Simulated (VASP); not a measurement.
The system is Sc2GaN3.

```
CELL_PARAMETERS angstrom
3.30000 0.00000 0.00000
-1.65000 2.85788 0.00000
0.00000 0.00000 8.70000
ATOMIC_POSITIONS crystal
Sc 0.00000 0.00000 0.15000
Sc 0.33333 0.66667 0.45000
Ga 0.00000 0.00000 0.83000
N 0.33333 0.66667 0.00000
N 0.00000 0.00000 0.60000
N 0.66667 0.33333 0.30000
```

```yaml
Program: VASP 6.6.1
Task: relaxation of cell and atoms
Functional: PBE
Potentials_or_basis: VASP PAW PBE potentials, release 64 (Sc_sv, Ga_d, N)
Cutoff: 600 eV
k_mesh: 4 × 4 × 2
Occupations: gaussian, width 0.15 eV
Spin: no spin polarisation
```

At the start: pressure -15.7 GPa; volume 13.67 Å³/atom.

Problem. How do energy, volume and symmetry change on relaxing?

Solution. Over 12 steps the energy falls by 301.0 meV/atom and the volume is 12.10 Å³/atom (-11.5 %); space group P3m1 (No. 156, to 0.1 Å) before and after.

Step by step:
```
step  energy change (eV)  largest force (eV/Å)  pressure (GPa)  volume (Å³)
   1              0.0000                2.6024          -15.68        82.05
   2             -0.7925                2.9883           18.16        67.02
   3             -1.0275                2.7147            4.16        71.24
   4             -1.5674                1.8164            4.55        70.63
   5             -1.6426                1.2653            5.99        70.32
   6             -1.7651                0.4494           -4.83        74.84
   7             -1.7928                0.3339           -1.94        73.42
   8             -1.8027                0.3424            0.61        72.37
   9             -1.8042                0.2211           -0.08        72.65
  10             -1.8056                0.1358            0.29        72.45
  11             -1.8058                0.0904            0.19        72.50
  12             -1.8061                0.0197           -0.03        72.60
```

Final structure:
```cif
data_structure
_symmetry_space_group_name_H-M 'P 1'
_symmetry_Int_Tables_number 1
_cell_length_a 3.2171
_cell_length_b 3.2171
_cell_length_c 8.0999
_cell_angle_alpha 90.000
_cell_angle_beta 90.000
_cell_angle_gamma 120.000
_cell_volume 72.60
loop_
_atom_site_label
_atom_site_type_symbol
_atom_site_fract_x
_atom_site_fract_y
_atom_site_fract_z
_atom_site_occupancy
Sc1 Sc 0.00000 0.00000 0.16074 1
Sc2 Sc 0.33333 0.66667 0.48687 1
Ga1 Ga 0.00000 0.00000 0.83338 1
N1 N 0.33333 0.66667 0.95277 1
N2 N 0.00000 0.00000 0.60498 1
N3 N 0.66667 0.33333 0.29127 1
```

Caveat: the k points lie up to 0.56 Å⁻¹ apart in the final cell.

The PBE cell relaxation behind this (6 atoms in its input) took 7.2 min on one MPI rank of Intel Xeon 8481C. Launch command: `mpirun -np 1 vasp_std > vasp.out`. The host was shared with other jobs, which can slow a run.
